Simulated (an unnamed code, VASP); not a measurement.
**CuP6: VASP beside the unnamed code**

File INCAR:

```
SYSTEM = CuP6
PREC = Accurate ; ENCUT = 600
EDIFF = 1E-6 ; ISMEAR = 0
SIGMA = 0.1 ; LREAL = .False.
LASPH = .True. ; NELM = 80
ALGO = Normal ; ISIF = 3
LWAVE = .False. ; LCHARG = .False.
GGA = PE ; IBRION = 2
NSW = 90 ; EDIFFG = -0.04
```

File KPOINTS:

```
regular mesh
0
Gamma
  4 4 4
  0 0 0
```

The input POSCAR:

```
CuP6
1.0
    5.3401816300      0.0000000000      0.0000000000
    0.0000000000      5.3401816300      0.0000000000
    0.0000000000      0.0000000000      5.3401816300
Cu P
1 6
Direct
    0.0000000000      0.0000000000      0.0000000000
    0.2099999900      0.5000000000      0.5000000000
    0.5000000000      0.2099999900      0.5000000000
    0.7900000100      0.5000000000      0.5000000000
    0.5000000000      0.7900000100      0.5000000000
    0.5000000000      0.5000000000      0.2099999900
    0.5000000000      0.5000000000      0.7900000100
```

Input for the unnamed code:

```yaml
crystal:
  lattice:
    - [5.34018163, 0.0, 0.0]
    - [0.0, 5.34018163, 0.0]
    - [0.0, 0.0, 5.34018163]
  atoms:
    - { symbol: Cu, position: [0.0, 0.0, 0.0] }
    - { symbol: P, position: [0.20999999, 0.5, 0.5] }
    - { symbol: P, position: [0.5, 0.20999999, 0.5] }
    - { symbol: P, position: [0.79000001, 0.5, 0.5] }
    - { symbol: P, position: [0.5, 0.79000001, 0.5] }
    - { symbol: P, position: [0.5, 0.5, 0.20999999] }
    - { symbol: P, position: [0.5, 0.5, 0.79000001] }
basis:
  ecutwfc: 420
kpoints:
  mp_grid: { grid: [4, 4, 4] }
hamiltonian:
  xc: pbe
scf:
  occupations: { method: gaussian, width: 0.1 }
  lower_state_search: "off"
output:
  forces: true
  stress: true
  eigenvalues: true
relax:
  adjacent_minimum: "off"
  f_tol: 0.04
  max_steps: 70
  cell: { stress_tol: 0.4 }
```

Change from the starting cell: species swapped into the SiB6 type (Pm-3m, No. 221).

Alike in both runs: task relaxation of cell and atoms; functional PBE; k mesh 4 × 4 × 4; occupations gaussian, width 0.1 eV; no spin polarisation.

|  | VASP | unnamed code |
| --- | --- | --- |
| version | VASP 6.6.1 | unnamed code |
| potentials or method | VASP PAW PBE potentials, release 64 (Cu, P), cutoff 600 eV | scalar-relativistic, plane waves, PAW |
| valence electrons in the cell | 41 | 49 |

|  | VASP | unnamed code | unnamed code less VASP |
| --- | --- | --- | --- |
| gap on the k mesh at the Fermi level, each at its own relaxed structure (eV) | none | none | - |
| relaxed volume (Å³/atom) | 27.06 | 26.14 | -0.916 |
| relaxed cell length with the largest relative difference (Å) | 5.743 | 5.677 | -0.0656 |

A gap of «none» marks a metal or a gap that the smearing closes. VASP's potentials hold 41 valence electrons a cell and the unnamed code's 49, so a difference there can come from the potentials and not from the codes.

Noted on VASP's run: the volume moved by over 15 %.

Run times:

|  | VASP | unnamed code |
| --- | --- | --- |
| wall time | not given | 19 s |
| run on | 1 core | 1 thread |
| processor | Intel Xeon Platinum 8259CL (Skylake/Cascade Lake) | Intel Xeon 6975P-C (Granite Rapids) |
| launch command | `mpirun -np 1 vasp_std > vasp.out` | `dft run input.yaml --threads 1 --pin off --max-ram 2048MiB --backend cpu --events-out ev --progress --plain --runs-dir out` |

Each time is that of a single run on a shared host, so it is rough. The unnamed code's time covers its whole relaxation, of 7 steps. The unnamed code was a development build.
